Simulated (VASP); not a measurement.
# RuBrF in VASP: notebook

RuBrF is run at these levels: PBE, r2SCAN; tasks: single point.

All numbers are computed with VASP 6.6.1; they aren't measurements. Logs are shortened: lines on timing, memory, paths and dates and some standing lists are left out, and cuts for length are marked.

## 1. The cell of the first run

The cell holds a slab with vacuum, 3 atoms: a = 3.546 Å, b = 3.546 Å, c = 29.309 Å, α = 90.00°, β = 90.00°, γ = 120.00°.

## 2. Single point, PBE

Input file INCAR:

```
SYSTEM = RuBrF
PREC     = Accurate       ! precision mode
ENCUT    = 520            ! plane-wave cutoff, eV
EDIFF    = 1E-6           ! SCF threshold, eV
ISMEAR   = 0              ! smearing method
SIGMA    = 0.01           ! smearing width, eV
LREAL    = .False.        ! projectors in reciprocal space
LASPH    = .True.         ! aspherical terms in the spheres
NELM     = 100            ! most SCF steps
ALGO     = Normal         ! electronic algorithm
ISIF     = 2              ! what is computed and relaxed
LWAVE    = .False.        ! write WAVECAR
LCHARG   = .False.        ! write CHGCAR
LDIPOL   = .True.       
IDIPOL   = 3            
DIPOL    = 0.5 0.5 0.307
GGA      = PE             ! functional
NBANDS   = 21             ! bands
```

Input file KPOINTS:

```
Automatic mesh
0
Gamma
  12 12 1
  0 0 0
```

Input file POSCAR:

```
RuBrF
1.0
    3.5455357812      0.0000000000      0.0000000000
   -1.7727678906      3.0705240566      0.0000000000
    0.0000000000      0.0000000000     29.3088474904
Ru F Br
1 1 1
Direct
    0.0000000000      0.0000000000      0.3100824458
    0.3333333333      0.6666666667      0.3436555577
    0.6666666667      0.3333333333      0.2674855284
```

Potentials or basis: VASP PAW PBE potentials, release 64 (Ru_pv, F, Br).

The run is started by

```console
$ cat potpaw_PBE.64/Ru_pv/POTCAR potpaw_PBE.64/F/POTCAR potpaw_PBE.64/Br/POTCAR > POTCAR
$ mpirun -np 1 vasp_std > vasp.out
```

OUTCAR:

```text
SYSTEM = RuBrF
   PREC = Accurate
   ENCUT = 520
   EDIFF = 1E-6
   ISMEAR = 0
   LREAL = .False.
   LASPH = .True.
   NELM = 100
   ISIF = 2
   GGA = PE

 ion  position               nearest neighbor table
   1  0.000  0.000  0.310-   2 2.27   2 2.27   2 2.27   3 2.40   3 2.40   3 2.40
   2  0.333  0.667  0.344-   1 2.27   1 2.27   1 2.27
   3  0.667  0.333  0.267-   1 2.40   1 2.40   1 2.40

  LATTYP: Found a hexagonal cell.
 ALAT       =     3.5455357812
 C/A-ratio  =     8.2664086048

  Lattice vectors:

 A1 = (   3.5455357812,   0.0000000000,   0.0000000000)
 A2 = (  -1.7727678906,   3.0705240566,   0.0000000000)
 A3 = (   0.0000000000,   0.0000000000,  29.3088474904)

Analysis of symmetry for initial positions (statically):
=====================================================================
 Subroutine PRICEL returns:
 Original cell was already a primitive cell.

 Routine SETGRP: Setting up the symmetry group for a
 hexagonal supercell.

 Subroutine GETGRP returns: Found  6 space group operations
 (whereof  6 operations were pure point group operations)
 out of a pool of 24 trial point group operations.

The static configuration has the point symmetry C_3v.

Analysis of symmetry for dynamics (positions and initial velocities):
=====================================================================
 Subroutine PRICEL returns:
 Original cell was already a primitive cell.

 Routine SETGRP: Setting up the symmetry group for a
 hexagonal supercell.

 Subroutine GETGRP returns: Found  6 space group operations
 (whereof  6 operations were pure point group operations)
 out of a pool of 24 trial point group operations.

The dynamic configuration has the point symmetry C_3v.

 Subroutine INISYM returns: Found  6 space group operations
 (whereof  6 operations are pure point group operations),
 and found     1 'primitive' translations

----------------------------------------------------------------------------------------

                                     Primitive cell

  volume of cell :     319.0752

  direct lattice vectors                    reciprocal lattice vectors
     3.545535781  0.000000000  0.000000000     0.282044820  0.162838653  0.000000000
    -1.772767891  3.070524057  0.000000000     0.000000000  0.325677305  0.000000000
     0.000000000  0.000000000 29.308847490     0.000000000  0.000000000  0.034119390

  length of vectors
     3.545535781  3.545535781 29.308847490     0.325677305  0.325677305  0.034119390

  position of ions in fractional coordinates (direct lattice)
     0.000000000  0.000000000  0.310082446
     0.333333333  0.666666667  0.343655558
     0.666666667  0.333333333  0.267485528

  ion indices of the primitive-cell ions
   primitive index   ion index
                 1           1
                 2           2
                 3           3

----------------------------------------------------------------------------------------

 KPOINTS: Automatic mesh

Automatic generation of k-mesh.
 Grid dimensions read from file:
 generate k-points for:   12   12    1

 Generating k-lattice:

  Cartesian coordinates                     Fractional coordinates (reciprocal lattice)
     0.023503735  0.013569888  0.000000000     0.083333333  0.000000000  0.000000000
     0.000000000  0.027139775  0.000000000     0.000000000  0.083333333  0.000000000
     0.000000000  0.000000000  0.034119390     0.000000000  0.000000000  1.000000000

  Length of vectors
     0.027139775  0.027139775  0.034119390

  Shift w.r.t. Gamma in fractional coordinates (k-lattice)
     0.000000000  0.000000000  0.000000000

 Subroutine IBZKPT returns following result:
 ===========================================

 Found     19 irreducible k-points:

 Following reciprocal coordinates:
            Coordinates               Weight
  0.000000  0.000000  0.000000      1.000000
  0.083333  0.000000  0.000000      6.000000
  0.166667  0.000000  0.000000      6.000000
  0.250000 -0.000000  0.000000      6.000000
  0.333333  0.000000  0.000000      6.000000
  0.416667  0.000000  0.000000      6.000000
[... 11 lines left out ...]
  0.333333  0.250000  0.000000     12.000000
  0.333333  0.333333  0.000000      2.000000
   k-points           NKPTS =     19   k-points in BZ     NKDIM =     19   number of bands    NBANDS=     21
   number of dos      NEDOS =    301   number of ions     NIONS =      3
   total plane-waves  NPLWV = 175616
   dimension x,y,z NGX =    28 NGY =   28 NGZ =  224
   dimension x,y,z NGXF=    56 NGYF=   56 NGZF=  448
   ions per type =               1   1   1
   NGX,Y,Z   is equivalent  to a cutoff of  13.13, 13.13, 12.71 a.u.
   NGXF,Y,Z  is equivalent  to a cutoff of  26.26, 26.26, 25.41 a.u.
 SYSTEM =  RuBrF
   PREC   = accura    normal or accurate (medium, high low for compatibility)
   ISTART =      0    job   : 0-new  1-cont  2-samecut
   ICHARG =      2    charge: 1-file 2-atom 10-const
   ISPIN  =      1    spin polarized calculation?
   LNONCOLLINEAR =      F non collinear calculations
   LSORBIT =      F    spin-orbit coupling
   LASPH  =      T    aspherical Exc in radial PAW
   ENCUT  =  520.0 eV  38.22 Ry    6.18 a.u.   6.59  6.59 54.50*2*pi/ulx,y,z
   NELM   =    100;   NELMIN=  2; NELMDL= -5     # of ELM steps
   EDIFF  = 0.1E-05   stopping-criterion for ELM
   LREAL  =      F    real-space projection
   EDIFFG = 0.1E-04   stopping-criterion for IOM
   NSW    =      0    number of steps for IOM
   IBRION =     -1    ionic relax: 0-MD 1-quasi-New 2-CG
   NFREE  =      0    steps in history (QN), initial steepest desc. (CG)
   ISIF   =      2    stress and relaxation
   ISYM   =      2    0-nonsym 1-usesym 2-fastsym
   POTIM  = 0.5000    time-step for ionic-motion
   TEBEG  =    0.0;   TEEND  =   0.0 temperature during run
   PSTRESS=    0.0 pullay stress
   NELECT =      28.0000    total number of electrons
   NUPDOWN=      -1.0000    fix difference up-down
   EMIN   =  10.00;   EMAX   =-10.00  energy-range for DOS
   EFERMI =   0.00;   METHOD = LEGACY
   ISMEAR =     0;   SIGMA  =   0.01  broadening in eV -4-tet -1-fermi 0-gaus
   EFERMI_NEDOS =   21; number of points for ismear=-14 and -15
   IALGO  =     38    algorithm
   IMIX   =      4    mixing-type and parameters
     AMIX     =   0.40;   BMIX     =  1.00
     AMIX_MAG =   1.60;   BMIX_MAG =  1.00
  volume/ion in A,a.u.               =     106.36       717.74
  Fermi-wavevector in a.u.,A,eV,Ry     =   0.727495  1.374766  7.200862  0.529248
  Thomas-Fermi vector in A             =   1.818732
   LORBIT       =      0    0 simple, 1 ext, 2 COOP (PROOUT), +10 PAW based schemes
   GGA     = PE    functional components
   LHFCALC =     F    Hartree Fock is set to
   AEXX    =    0.0000 exact exchange contribution
   IVDW    =     0    specifies the selected vdW correction
   LEPSILON=     F    determine dielectric tensor
   LRPA    =     F    only Hartree local field effects (RPA)
 non-spin polarized calculation
 Gauss-broadening in eV      SIGMA  =   0.01
  energy-cutoff  :      520.00
  volume of cell :      319.08
 maximum number of plane-waves:      8725
 NGX is ok and might be reduce to    28
   NGX = 13   NGY = 13   NGZ =109

 number of electron      27.9999995 magnetization

 dipolmoment           0.000000      0.000000      0.120405 electrons x Angstroem

 Free energy of the ion-electron system (eV)
  ---------------------------------------------------
  ext. energy  EPLUGINS =         0.00000000
  ---------------------------------------------------
  free energy    TOTEN  =       -14.05172219 eV

  energy without entropy =      -14.05172219  energy(sigma->0) =      -14.05172219

 E-fermi :  -3.3724     XC(G=0):  -2.0275

 val. band max:       -3.4603610790   @ k =   0.0000   0.0000   0.0000
 cond. band min:      -2.3288361979   @ k =   0.3333   0.3333   0.0000
 fundamental gap:      1.1315248811
 Fermi energy:        -3.3724327479

 k-point     1 :       0.0000    0.0000    0.0000
  band No.  band energies     occupation
      1     -45.4754      2.00000
      2     -45.4754      2.00000
      3     -45.3533      2.00000
      4     -26.5778      2.00000
      5     -20.5916      2.00000
      6      -9.7030      2.00000
[... 13 lines left out ...]
     20       1.6745      0.00000
     21       2.1662      0.00000

 k-point     2 :       0.0833    0.0000    0.0000
  band No.  band energies     occupation
      1     -45.4794      2.00000
      2     -45.4763      2.00000
      3     -45.3525      2.00000
      4     -26.5714      2.00000
      5     -20.5624      2.00000
      6      -9.7168      2.00000
[... 13 lines left out ...]
     20       1.8464      0.00000
     21       2.4114      0.00000

 k-point     3 :       0.1667    0.0000    0.0000
  band No.  band energies     occupation
      1     -45.4903      2.00000
      2     -45.4787      2.00000
      3     -45.3505      2.00000
      4     -26.5548      2.00000
      5     -20.4795      2.00000
      6      -9.7240      2.00000
[... 13 lines left out ...]
     20       2.2056      0.00000
     21       2.9125      0.00000
[... 337 lines left out ...]
 k-point    18 :       0.3333    0.2500    0.0000
  band No.  band energies     occupation
      1     -45.5236      2.00000
      2     -45.5061      2.00000
      3     -45.3412      2.00000
      4     -26.4876      2.00000
      5     -20.0319      2.00000
      6     -10.0452      2.00000
[... 13 lines left out ...]
     20       4.8674      0.00000
     21       5.1496      0.00000

 k-point    19 :       0.3333    0.3333    0.0000
  band No.  band energies     occupation
      1     -45.5174      2.00000
      2     -45.5147      2.00000
      3     -45.3408      2.00000
      4     -26.4853      2.00000
      5     -20.0119      2.00000
      6      -9.9062      2.00000
[... 13 lines left out ...]
     20       5.0165      0.00000
     21       5.8879      0.00000

------------------------ aborting loop because EDIFF is reached ----------------------------------------

 vacuum level on the upper side and lower side of the slab       (xc-potential included)         0.976        -0.990

  FORCE on cell =-STRESS in cart. coord.  units (eV):
  Direction    XX          YY          ZZ          XY          YZ          ZX
  --------------------------------------------------------------------------------------
  -------------------------------------------------------------------------------------
  Total        0.7681944      0.7681944     -0.0038259      0.0000000      0.0000000     -0.0000000
  in kB        3.8573463      3.8573463     -0.0192109      0.0000000      0.0000000     -0.0000000
  external PRESSURE =       2.5651606 kB  Pullay stress =       0.0000000 kB

 VOLUME and BASIS-vectors are now :
 -----------------------------------------------------------------------------
  energy-cutoff  :      520.00
  volume of cell :      319.08
      direct lattice vectors                 reciprocal lattice vectors
     3.545535781  0.000000000  0.000000000     0.282044820  0.162838653  0.000000000
    -1.772767891  3.070524057  0.000000000     0.000000000  0.325677305  0.000000000
     0.000000000  0.000000000 29.308847490     0.000000000  0.000000000  0.034119390

 POSITION                                       TOTAL-FORCE (eV/Angst)
 -----------------------------------------------------------------------------------
      0.00000      0.00000      9.08816         0.000000     -0.000000     -0.468460
     -0.00000      2.04702     10.07215        -0.000000      0.000000      0.284011
      1.77277      1.02351      7.83969         0.000000     -0.000000      0.184449
 -----------------------------------------------------------------------------------
    total drift:                               -0.000001      0.000000     -0.000547

  FREE ENERGIE OF THE ION-ELECTRON SYSTEM (eV)
  ---------------------------------------------------
  free  energy   TOTEN  =       -14.0517221850 eV

  energy  without entropy=      -14.0517221850  energy(sigma->0) =      -14.05172219

 vacuum level on the upper side and lower side of the slab         2.619         0.618
```

It took 3.2 min on 1 thread of Intel Xeon Platinum 8259CL at 2.50GHz (Skylake/Cascade Lake), shared host; peak memory 0.5 GiB.

What came out:

```yaml
Free_energy: -14.0517 eV
Largest_force: 0.468 eV/Å
Band_gap_on_the_k_mesh: 1.13 eV, indirect (least direct gap 1.35 eV)
```

Forces on the atoms (eV/Å):
```
Ru   0.000  0.000 -0.468
F    0.000  0.000  0.284
Br   0.000  0.000  0.184
```

Levels at points of the mesh, in eV from the valence-band top:
```csv
k point,band 10,band 11,band 12,band 13,band 14,band 15,band 16,band 17,band 18,band 19
"(0.00, 0.00, 0.00)",-3.62,-3.62,-0.98,-0.98,0.00,2.14,2.14,3.07,4.13,4.48
"(0.50, 0.00, 0.00)",-4.63,-4.10,-0.89,-0.24,-0.15,1.44,1.97,5.42,5.94,7.69
```

## 3. Single point, r2SCAN

POSCAR is that of step 2.

Input file INCAR.step1:

```
PREC = Accurate ; ENCUT = 520
ISMEAR = 0 ; SIGMA = 0.01
LREAL = F ; LASPH = T
NELM = 100 ; LDIPOL = T
IDIPOL = 3 ; DIPOL = 0.5 0.5 0.307
NBANDS = 21 ; GGA = PE
ALGO = Normal ; EDIFF = 1E-4
LWAVE = T ; LCHARG = F
```

Input file INCAR.step2:

```
PREC = Accurate ; ENCUT = 520
EDIFF = 1E-6 ; ISMEAR = 0
SIGMA = 0.01 ; LREAL = F
LASPH = T ; NELM = 100
ALGO = Normal ; ISIF = 2
LWAVE = F ; LCHARG = F
LDIPOL = T ; IDIPOL = 3
DIPOL = 0.5 0.5 0.307 ; METAGGA = R2SCAN
LMIXTAU = T ; NBANDS = 21
ISTART = 1
```

Input file KPOINTS:

```
Automatic mesh
0
Gamma
  12 12 1
```

Potentials or basis: VASP PAW PBE potentials, release 64 (Ru_pv, F, Br).

The run is started by

```console
$ cat potpaw_PBE.64/Ru_pv/POTCAR potpaw_PBE.64/F/POTCAR potpaw_PBE.64/Br/POTCAR > POTCAR
$ cp INCAR.step1 INCAR
$ mpirun -np 1 vasp_std > vasp.out
$ cp INCAR.step2 INCAR
$ mpirun -np 1 vasp_std > vasp.out
```

It took 16 min on 1 thread of Intel Xeon Platinum 8259CL at 2.50GHz (Skylake/Cascade Lake), shared host; peak memory 0.54 GiB.

Results (log left out):

```yaml
Free_energy: -43.7195 eV
Largest_force: 0.033 eV/Å
Band_gap_on_the_k_mesh: 1.49 eV, indirect (least direct gap 1.68 eV)
```

Forces in eV/Å, atoms in the order of the input:
```
Ru   0.000  0.000  0.008
F    0.000  0.000  0.025
Br   0.000  0.000 -0.033
```

Levels at points of the mesh, in eV from the valence-band top:
| k point | band 11 | band 12 | band 13 | band 14 | band 15 | band 16 | band 17 | band 18 |
| --- | --- | --- | --- | --- | --- | --- | --- | --- |
| (0.00, 0.00, 0.00) | -3.71 | -1.00 | -1.00 | 0.00 | 2.52 | 2.52 | 3.85 | 4.63 |
| (0.50, 0.00, 0.00) | -4.22 | -0.88 | -0.30 | -0.20 | 1.89 | 2.38 | 6.08 | 6.66 |

Caveat: the PAW data sets were made with another functional, which shifts forces and pressure a little.
